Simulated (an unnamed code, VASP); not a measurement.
**BePt3 in VASP and in the unnamed code**

```
CELL_PARAMETERS angstrom
3.83968 0.00000 0.00000
0.00000 3.83968 0.00000
0.00000 0.00000 3.83968
ATOMIC_POSITIONS crystal
Be 0.00000 0.00000 0.00000
Pt 0.00000 0.50000 0.50000
Pt 0.50000 0.00000 0.50000
Pt 0.50000 0.50000 0.00000
```

Alike in both runs: task relaxation of cell and atoms; functional PBE; k mesh 12 × 12 × 12; occupations gaussian, width 0.1 eV; no spin polarisation.

```csv
,VASP,unnamed code
version,VASP 6.6.1,unnamed code
potentials or method,"VASP PAW PBE potentials, release 64 (Be, Pt)","scalar-relativistic, plane waves, PAW"
plane-wave cutoff (eV),600,420
valence electrons in the cell,32,56
```

The unnamed code gave:

```
gap on the k mesh at the Fermi level, each at its own relaxed structure (eV)  : none
relaxed volume (Å³/atom)                                                      : 14.15
relaxed length of the cell vector where the two differ most in proportion (Å) : 3.839
```

Q: What did VASP give for the same quantities?

A: gap on the k mesh at the Fermi level, each at its own relaxed structure (eV): none; relaxed volume (Å³/atom): 14.12; relaxed length of the cell vector where the two differ most in proportion (Å): 3.837.

A gap of «none» marks a metal or a gap that the smearing closes. VASP's potentials hold 32 valence electrons a cell and the unnamed code's 56, so a difference there can come from the potentials and not from the codes.

Spin-orbit coupling is off throughout.

Cost of the runs:

|  | VASP | unnamed code |
| --- | --- | --- |
| wall time | not given | 31 s |
| run on | 1 core | 1 thread |
| processor | Intel Xeon 8259CL | Arm Neoverse V2 |
| launch command | `mpirun -np 1 vasp_std > vasp.out` | `dft run input.yaml --threads 1 --pin off --max-ram 2560MiB --backend cpu --events-out ev --progress --plain --runs-dir out` |

Each run was timed once on a host shared with other jobs, which can slow it. The unnamed code's time covers its whole relaxation, of 4 steps. The unnamed code was a development build.
